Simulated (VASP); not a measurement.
# KHF2 (P1) in VASP: a series of runs, part 2 of 2

VASP 6.6.1. Earlier steps stand in the parts before.

**3. Single point, PBEsol (dynamics (nvt langevin) at 800 K, volume x 1.02, from the last frame before)**

Input file INCAR:

```
  PREC = Accurate
  ENCUT = 520
  EDIFF = 1E-6
  ISMEAR = -1
  SIGMA = 0.0689
  LREAL = Auto
  LASPH = T
  NELM = 100
  ALGO = Normal
  ISIF = 2
  LWAVE = F
  LCHARG = F
  GGA = PS
  NBANDS = 62
```

Input file KPOINTS:

```
Automatic mesh
0
Gamma
  2 2 2
  0.5 0.5 0.5
```

Input file POSCAR:

```
KHF2
1.0
    5.7075507632      0.0000000000      0.0000000000
    0.0000000000      5.7075507632      0.0000000000
    0.0000000000      0.0000000000      6.8551006521
K H F
4 4 8
Direct
   -0.0015598635     -0.0137451252      0.2606508775
    0.4366422838      0.5088091408      0.6711253756
    0.0181647092     -0.0159082247      0.7747705350
    0.5337587218      0.5554310652      0.2295614725
    0.0421229718      0.4836575467      0.0117689009
    0.5005891526     -0.0021743127      0.4970479899
    0.5291357231      0.0645469511      0.0711128873
   -0.0237792016      0.4582869445      0.5146780739
    0.1725719211      0.6348094218      0.0121646646
    0.6429873605      0.1358267376      0.5284815182
    0.3968856510      0.1807009771      0.0872623219
    0.8537590294      0.6322797904      0.5385241133
    0.3411766414      0.8509317221      0.4608806144
    0.9155792417      0.3548744609      0.0585114676
    0.1322046936      0.3298752964      0.4956580760
    0.6614621852      0.8705516965      0.0283679277
```

Potentials or basis: VASP PAW PBE potentials, release 64 (K_sv, H, F).

Started as:

```sh
> cat potpaw_PBE.64/K_sv/POTCAR potpaw_PBE.64/H/POTCAR potpaw_PBE.64/F/POTCAR > POTCAR
> mpirun -np 1 vasp_std > vasp.out
```

OUTCAR:

```text
PREC = Accurate
   ENCUT = 520
   EDIFF = 1E-6
   ISMEAR = -1
   LREAL = Auto
   LASPH = T
   NELM = 100
   ISIF = 2
   GGA = PS

 ion  position               nearest neighbor table
   1  0.998  0.986  0.261-  13 2.51  14 2.56  16 2.58  15 2.65  11 2.80   9 2.81   3 3.33   3 3.53
                             4 3.62
   2  0.437  0.509  0.671-  15 2.35  13 2.49  10 2.62  12 2.64   4 3.09   3 3.68
   3  0.018  0.984  0.775-   9 2.72  12 2.75  16 2.75  15 2.82   1 3.33   1 3.53   2 3.68
   4  0.534  0.555  0.230-  16 2.38  11 2.48  13 2.56   9 2.58  14 2.73  12 2.83   2 3.09   1 3.62

   5  0.042  0.484  0.012-  14 1.08   9 1.14
   6  0.501  0.998  0.497-  10 1.15  13 1.26
   7  0.529  0.065  0.071-  11 1.01  16 1.37
   8  0.976  0.458  0.515-  15 1.16  12 1.23
   9  0.173  0.635  0.012-   5 1.14   4 2.58   3 2.72   1 2.81
  10  0.643  0.136  0.528-   6 1.15   2 2.62
  11  0.397  0.181  0.087-   7 1.01   4 2.48   1 2.80
  12  0.854  0.632  0.539-   8 1.23   2 2.64   3 2.75   4 2.83
  13  0.341  0.851  0.461-   6 1.26   2 2.49   1 2.51   4 2.56
  14  0.916  0.355  0.059-   5 1.08   1 2.56   4 2.73
  15  0.132  0.330  0.496-   8 1.16   2 2.35   1 2.65   3 2.82
  16  0.661  0.871  0.028-   7 1.37   4 2.38   1 2.58   3 2.75

  LATTYP: Found a simple tetragonal cell.
 ALAT       =     5.7075507632
 C/A-ratio  =     1.2010582011

  Lattice vectors:

 A1 = (   5.7075507632,   0.0000000000,   0.0000000000)
 A2 = (   0.0000000000,   5.7075507632,   0.0000000000)
 A3 = (   0.0000000000,   0.0000000000,   6.8551006521)

Analysis of symmetry for initial positions (statically):
=====================================================================
 Subroutine PRICEL returns:
 Original cell was already a primitive cell.

 Routine SETGRP: Setting up the symmetry group for a
 simple tetragonal supercell.

 Subroutine GETGRP returns: Found  1 space group operations
 (whereof  1 operations were pure point group operations)
 out of a pool of 16 trial point group operations.

The static configuration has the point symmetry C_1 .

Analysis of symmetry for dynamics (positions and initial velocities):
=====================================================================
 Subroutine PRICEL returns:
 Original cell was already a primitive cell.

 Routine SETGRP: Setting up the symmetry group for a
 simple tetragonal supercell.

 Subroutine GETGRP returns: Found  1 space group operations
 (whereof  1 operations were pure point group operations)
 out of a pool of 16 trial point group operations.

The dynamic configuration has the point symmetry C_1 .

 Subroutine INISYM returns: Found  1 space group operations
 (whereof  1 operations are pure point group operations),
 and found     1 'primitive' translations

----------------------------------------------------------------------------------------

                                     Primitive cell

  volume of cell :     223.3127

  direct lattice vectors                    reciprocal lattice vectors
     5.707550763  0.000000000  0.000000000     0.175206501  0.000000000  0.000000000
     0.000000000  5.707550763  0.000000000     0.000000000  0.175206501  0.000000000
     0.000000000  0.000000000  6.855100652     0.000000000  0.000000000  0.145876779

[... 67 lines left out ...]
            Coordinates               Weight
  0.250000  0.250000  0.250000      2.000000
 -0.250000  0.250000  0.250000      2.000000
 -0.250000 -0.250000  0.250000      2.000000
  0.250000 -0.250000  0.250000      2.000000
   k-points           NKPTS =      4   k-points in BZ     NKDIM =      4   number of bands    NBANDS=     62
   number of dos      NEDOS =    301   number of ions     NIONS =     16
   total plane-waves  NPLWV =  95256
   dimension x,y,z NGX =    42 NGY =   42 NGZ =   54
   dimension x,y,z NGXF=    84 NGYF=   84 NGZF=  108
   ions per type =               4   4   8
   NGX,Y,Z   is equivalent  to a cutoff of  12.23, 12.23, 13.10 a.u.
   NGXF,Y,Z  is equivalent  to a cutoff of  24.47, 24.47, 26.19 a.u.
 SYSTEM =  unknown system
   PREC   = accura    normal or accurate (medium, high low for compatibility)
   ISTART =      0    job   : 0-new  1-cont  2-samecut
   ICHARG =      2    charge: 1-file 2-atom 10-const
   ISPIN  =      1    spin polarized calculation?
   LNONCOLLINEAR =      F non collinear calculations
   LSORBIT =      F    spin-orbit coupling
   LASPH  =      T    aspherical Exc in radial PAW
   ENCUT  =  520.0 eV  38.22 Ry    6.18 a.u.  10.61 10.61 12.75*2*pi/ulx,y,z
   NELM   =    100;   NELMIN=  2; NELMDL= -5     # of ELM steps
   EDIFF  = 0.1E-05   stopping-criterion for ELM
   LREAL  =      T    real-space projection
   EDIFFG = 0.1E-04   stopping-criterion for IOM
   NSW    =      0    number of steps for IOM
   IBRION =     -1    ionic relax: 0-MD 1-quasi-New 2-CG
   NFREE  =      0    steps in history (QN), initial steepest desc. (CG)
   ISIF   =      2    stress and relaxation
   ISYM   =      2    0-nonsym 1-usesym 2-fastsym
   POTIM  = 0.5000    time-step for ionic-motion
   TEBEG  =    0.0;   TEEND  =   0.0 temperature during run
   PSTRESS=    0.0 pullay stress
   NELECT =      96.0000    total number of electrons
   NUPDOWN=      -1.0000    fix difference up-down
   EMIN   =  10.00;   EMAX   =-10.00  energy-range for DOS
   EFERMI =   0.00;   METHOD = LEGACY
   ISMEAR =    -1;   SIGMA  =   0.07  broadening in eV -4-tet -1-fermi 0-gaus
   EFERMI_NEDOS =   21; number of points for ismear=-14 and -15
   IALGO  =     38    algorithm
   IMIX   =      4    mixing-type and parameters
     AMIX     =   0.40;   BMIX     =  1.00
     AMIX_MAG =   1.60;   BMIX_MAG =  1.00
  volume/ion in A,a.u.               =      13.96        94.19
  Fermi-wavevector in a.u.,A,eV,Ry     =   1.235551  2.334853 20.770477  1.526587
  Thomas-Fermi vector in A             =   2.370196
   LORBIT       =      0    0 simple, 1 ext, 2 COOP (PROOUT), +10 PAW based schemes
   GGA     = PS    functional components
   LHFCALC =     F    Hartree Fock is set to
   AEXX    =    0.0000 exact exchange contribution
   IVDW    =     0    specifies the selected vdW correction
   LEPSILON=     F    determine dielectric tensor
   LRPA    =     F    only Hartree local field effects (RPA)
 non-spin polarized calculation
  energy-cutoff  :      520.00
  volume of cell :      223.31
 maximum number of plane-waves:      5998
 NGX is ok and might be reduce to    42
   NGX = 21   NGY = 21   NGZ = 25

 number of electron      96.0000002 magnetization

 Free energy of the ion-electron system (eV)
  ---------------------------------------------------
  ext. energy  EPLUGINS =         0.00000000
  ---------------------------------------------------
  free energy    TOTEN  =       -69.07489459 eV

  energy without entropy =      -69.07489459  energy(sigma->0) =      -69.07489459

 E-fermi :  -1.5580     XC(G=0):  -8.4661

 val. band max:       -3.2279894105   @ k =  -0.2500   0.2500   0.2500
 cond. band min:       4.1347232568   @ k =   0.2500  -0.2500   0.2500
 fundamental gap:      7.3627126674
 Fermi energy:        -1.5580450047

 k-point     1 :       0.2500    0.2500    0.2500
  band No.  band energies     occupation
      1     -29.5055      2.00000
      2     -29.3009      2.00000
      3     -28.7058      2.00000
      4     -28.6414      2.00000
      5     -24.4956      2.00000
      6     -24.0098      2.00000
[... 241 lines left out ...]
     59       7.8174      0.00000
     60       7.9377      0.00000
 [bands above 60 left out]

------------------------ aborting loop because EDIFF is reached ----------------------------------------

  FORCE on cell =-STRESS in cart. coord.  units (eV):
  Direction    XX          YY          ZZ          XY          YZ          ZX
  --------------------------------------------------------------------------------------
  -------------------------------------------------------------------------------------
  Total        0.4460626      1.2218534      1.1551230      1.4676323     -1.3012740      0.4579072
  in kB        3.2003169      8.7662989      8.2875357     10.5296621     -9.3361092      3.2852970
  external PRESSURE =       6.7513838 kB  Pullay stress =       0.0000000 kB

 VOLUME and BASIS-vectors are now :
 -----------------------------------------------------------------------------
  energy-cutoff  :      520.00
  volume of cell :      223.31
      direct lattice vectors                 reciprocal lattice vectors
     5.707550763  0.000000000  0.000000000     0.175206501  0.000000000  0.000000000
     0.000000000  5.707550763  0.000000000     0.000000000  0.175206501  0.000000000
     0.000000000  0.000000000  6.855100652     0.000000000  0.000000000  0.145876779

 POSITION                                       TOTAL-FORCE (eV/Angst)
 -----------------------------------------------------------------------------------
      5.69865      5.62910      1.78679         0.005673     -0.015560      0.068862
      2.49216      2.90405      4.60063         0.681790      0.148826      1.075688
      0.10368      5.61675      5.31113        -0.290164     -0.029965      0.019623
      3.04645      3.17015      1.57367         0.104295     -0.305393      0.020563
      0.24042      2.76050      0.08068         0.066977      0.334458      0.682490
      2.85714      5.69514      3.40731         0.107180      0.288565     -0.066093
[... 8 lines left out ...]
      0.75456      1.88278      3.39779        -1.292375      0.114305      0.035378
      3.77533      4.96872      0.19446         0.125071      0.885238     -0.211058
 -----------------------------------------------------------------------------------
    total drift:                                0.007646     -0.001291     -0.013464

  FREE ENERGIE OF THE ION-ELECTRON SYSTEM (eV)
  ---------------------------------------------------
  free  energy   TOTEN  =       -69.0748945911 eV

  energy  without entropy=      -69.0748945910  energy(sigma->0) =      -69.07489459
```

Run time: 64 s. Hardware: 1 thread of AMD EPYC 9R14 (Zen 4), shared host; peak memory 0.27 GiB.

Results:

```
Free energy            : -69.0749 eV
Pressure               : 0.7 GPa
Largest force          : 1.612 eV/Å
Band gap on the k mesh : 7.36 eV, direct
```

Forces on the atoms (eV/Å):
```
K    0.006 -0.016  0.069
K    0.682  0.149  1.076
K   -0.290 -0.030  0.020
K    0.104 -0.305  0.021
H    0.067  0.334  0.682
H    0.107  0.289 -0.066
H    0.419 -1.237 -0.497
H    0.414  0.637 -0.048
F    0.779  1.013 -0.811
F   -0.866 -0.966 -0.230
F   -0.455  0.295 -0.138
F    0.349 -0.871 -0.170
F    0.921  0.871  0.590
F   -1.069 -1.162 -0.322
F   -1.292  0.114  0.035
F    0.125  0.885 -0.211
```

Levels at points of the mesh, in eV from the valence-band top:
```tsv
k point	band 44	band 45	band 46	band 47	band 48	band 49	band 50	band 51	band 52	band 53
(0.25, 0.25, 0.25)	-0.51	-0.41	-0.32	-0.16	-0.09	7.37	8.99	9.09	9.71	9.88
```

Caveat: the k points lie up to 0.55 Å⁻¹ apart; the PAW data sets were made with another functional, which shifts forces and pressure a little. A k mesh can miss the band edges.

**4. Single point, PBEsol (dynamics (nvt langevin) at 800 K, volume x 1.02, from the last frame before)**

Input file INCAR:

```
ALGO     = Normal         # electronic algorithm
EDIFF    = 1E-7           # SCF threshold, eV
ENCUT    = 520            # plane-wave cutoff, eV
GGA      = PS             # functional
ISIF     = 2              # what is computed and relaxed
ISMEAR   = -1             # smearing method
LASPH    = True           # aspherical terms in the spheres
LCHARG   = False          # write CHGCAR
LREAL    = Auto         
LWAVE    = False          # write WAVECAR
NBANDS   = 62             # bands
NELM     = 100            # most SCF steps
PREC     = Accurate       # precision mode
SIGMA    = 0.0689         # smearing width, eV
```

KPOINTS is that of step 3.

Input file POSCAR:

```
KHF2
1.0
    5.7075507632      0.0000000000      0.0000000000
    0.0000000000      5.7075507632      0.0000000000
    0.0000000000      0.0000000000      6.8551006521
K H F
4 4 8
Direct
    0.0080987453     -0.0240880906      0.2819904620
    0.4351425161      0.5105235364      0.6824916566
    0.0120486007     -0.0282262930      0.7853807367
    0.5524070010      0.5445144737      0.2200828371
    0.0353708637      0.5020275980      0.0478332875
    0.5416796325      0.0120536817      0.4983490649
    0.5148530643      0.0509160605      0.0533475756
   -0.0551294264      0.4541336744      0.5395793859
    0.2280775159      0.6564801883     -0.0180968896
    0.6421505742      0.1442979720      0.5427488506
    0.3787938276      0.1772495843      0.0826152713
    0.8618385020      0.6235140339      0.5593818668
    0.4004263991      0.8511996129      0.4710116108
    0.9151550668      0.3612968304      0.0508924694
    0.0767209996      0.3113072619      0.5108889246
    0.6676725548      0.9297571270      0.0271317679
```

Potentials or basis: VASP PAW PBE potentials, release 64 (K_sv, H, F).

Started as:

```sh
> cat potpaw_PBE.64/K_sv/POTCAR potpaw_PBE.64/H/POTCAR potpaw_PBE.64/F/POTCAR > POTCAR
> mpirun -np 1 vasp_std > vasp.out
```

OUTCAR:

```text
EDIFF = 1E-7
   ENCUT = 520
   GGA = PS
   ISIF = 2
   ISMEAR = -1
   LASPH = True
   LREAL = Auto
   NELM = 100
   PREC = Accurate

 ion  position               nearest neighbor table
   1  0.008  0.976  0.282-  15 2.51  16 2.63  13 2.68  14 2.76  11 2.77   3 3.40   3 3.45   4 3.61

   2  0.435  0.511  0.682-  13 2.43   9 2.51  10 2.59  15 2.62  12 2.66   4 3.25   3 3.64   4 3.75

   3  0.012  0.972  0.785-   9 2.56  16 2.58  12 2.66  15 2.73   1 3.40   1 3.45   2 3.64
   4  0.552  0.545  0.220-  11 2.50   9 2.55  14 2.59  13 2.60  16 2.65   2 3.25   1 3.61   2 3.75

   5  0.035  0.502  0.048-  14 1.06
[... 469 lines left out ...]
  Total        3.6103836      5.4299671      1.3179882     -2.4399918      1.8836745      0.2250952
  in kB       25.9030275     38.9577957      9.4560269    -17.5059442     13.5145949      1.6149659
  external PRESSURE =      24.7722834 kB  Pullay stress =       0.0000000 kB

 VOLUME and BASIS-vectors are now :
 -----------------------------------------------------------------------------
  energy-cutoff  :      520.00
  volume of cell :      223.31
      direct lattice vectors                 reciprocal lattice vectors
     5.707550763  0.000000000  0.000000000     0.175206501  0.000000000  0.000000000
     0.000000000  5.707550763  0.000000000     0.000000000  0.175206501  0.000000000
     0.000000000  0.000000000  6.855100652     0.000000000  0.000000000  0.145876779

 POSITION                                       TOTAL-FORCE (eV/Angst)
 -----------------------------------------------------------------------------------
      0.04622      5.57007      1.93307         0.294324      0.071421     -0.056757
      2.48360      2.91384      4.67855         0.062938     -0.266072      0.499778
      0.06877      5.54645      5.38386        -0.016634      0.260259     -0.062625
      3.15289      3.10784      1.50869        -0.103210      0.034930      0.000835
      0.20188      2.86535      0.32790         0.345543     -0.760517     -0.868325
      3.09166      0.06880      3.41623        -1.368113     -1.324198     -0.206611
[... 8 lines left out ...]
      0.43789      1.77680      3.50220         0.783473     -0.917912      0.052824
      3.81077      5.30664      0.18599         1.114630     -1.099029     -0.177405
 -----------------------------------------------------------------------------------
    total drift:                                0.003001      0.002913     -0.007120

  FREE ENERGIE OF THE ION-ELECTRON SYSTEM (eV)
  ---------------------------------------------------
  free  energy   TOTEN  =       -68.9720941327 eV

  energy  without entropy=      -68.9720941326  energy(sigma->0) =      -68.97209413
```

OSZICAR:

```text
N       E                     dE             d eps       ncg     rms          rms(c)
DAV:   1     0.837382427676E+03    0.83738E+03   -0.50632E+04   496   0.148E+03
DAV:   2    -0.115238243245E+02   -0.84891E+03   -0.82338E+03   592   0.416E+02
DAV:   3    -0.724349633256E+02   -0.60911E+02   -0.60641E+02   672   0.108E+02
DAV:   4    -0.740666548101E+02   -0.16317E+01   -0.16272E+01   760   0.164E+01
DAV:   5    -0.741348118371E+02   -0.68157E-01   -0.68143E-01   664   0.247E+00    0.141E+01
DAV:   6    -0.690014418050E+02    0.51334E+01   -0.19529E+01   608   0.196E+01    0.705E+00
DAV:   7    -0.689565057505E+02    0.44936E-01   -0.11511E+00   672   0.435E+00    0.491E+00
DAV:   8    -0.689805152855E+02   -0.24010E-01   -0.45259E-01   576   0.359E+00    0.113E+00
DAV:   9    -0.689648942861E+02    0.15621E-01   -0.94961E-02   656   0.159E+00    0.381E-01
DAV:  10    -0.689695634342E+02   -0.46691E-02   -0.24363E-02   584   0.711E-01    0.252E-01
DAV:  11    -0.689703705733E+02   -0.80714E-03   -0.34516E-03   600   0.333E-01    0.143E-01
DAV:  12    -0.689721890755E+02   -0.18185E-02   -0.23289E-03   544   0.233E-01    0.882E-02
DAV:  13    -0.689720833095E+02    0.10577E-03   -0.32831E-04   616   0.122E-01    0.308E-02
DAV:  14    -0.689720880584E+02   -0.47489E-05   -0.13414E-04   592   0.556E-02    0.102E-02
DAV:  15    -0.689720928287E+02   -0.47703E-05   -0.93093E-06   632   0.158E-02    0.608E-03
DAV:  16    -0.689720940555E+02   -0.12268E-05   -0.54140E-06   568   0.138E-02    0.338E-03
DAV:  17    -0.689720941327E+02   -0.77222E-07   -0.95772E-07   576   0.599E-03
   1 F= -.68972094E+02 E0= -.68972094E+02  d E =-.565128E-10
```

stdout:

```text
POSCAR found type information on POSCAR K H F
 POSCAR found :  3 types and      16 ions
 scaLAPACK will be used
 -----------------------------------------------------------------------------
|                                                                             |
|                                                                             |
|     You enforced a specific xc type in the INCAR file but a different       |
|     I HOPE YOU KNOW WHAT YOU ARE DOING!                                     |
|                                                                             |
 -----------------------------------------------------------------------------

 LDA part: xc-table for (Slater+PW92), standard interpolation
 POSCAR, INCAR and KPOINTS ok, starting setup
 FFT: planning ... GRIDC
 FFT: planning ... GRID_SOFT
 FFT: planning ... GRID
 WAVECAR not read
 entering main loop
```

Wall time 72 s (1 thread of AMD EPYC 9R14 (Zen 4), shared host); peak memory 0.27 GiB.

Results:

```
Free energy            : -68.9721 eV
Pressure               : 2.5 GPa
Largest force          : 2.381 eV/Å
Band gap on the k mesh : 7.57 eV, indirect (least direct gap 7.59 eV)
```

Forces in eV/Å, atoms in the order of the input:
```
K    0.294  0.071 -0.057
K    0.063 -0.266  0.500
K   -0.017  0.260 -0.063
K   -0.103  0.035  0.001
H    0.346 -0.761 -0.868
H   -1.368 -1.324 -0.207
H    0.086 -0.006  0.001
H    0.659 -0.144 -0.158
F   -1.264 -0.372  0.678
F    1.553  1.755  0.418
F   -1.139  0.612  0.012
F   -1.054  1.322  0.101
F   -0.620 -0.398 -0.377
F    0.667  1.231  0.143
F    0.783 -0.918  0.053
F    1.115 -1.099 -0.177
```

Stress tensor (GPa, compression positive):
```
 2.59 -1.75  0.16
-1.75  3.90  1.35
 0.16  1.35  0.95
```

Caveat: the k points lie up to 0.55 Å⁻¹ apart; the PAW data sets were made with another functional, which shifts forces and pressure a little.
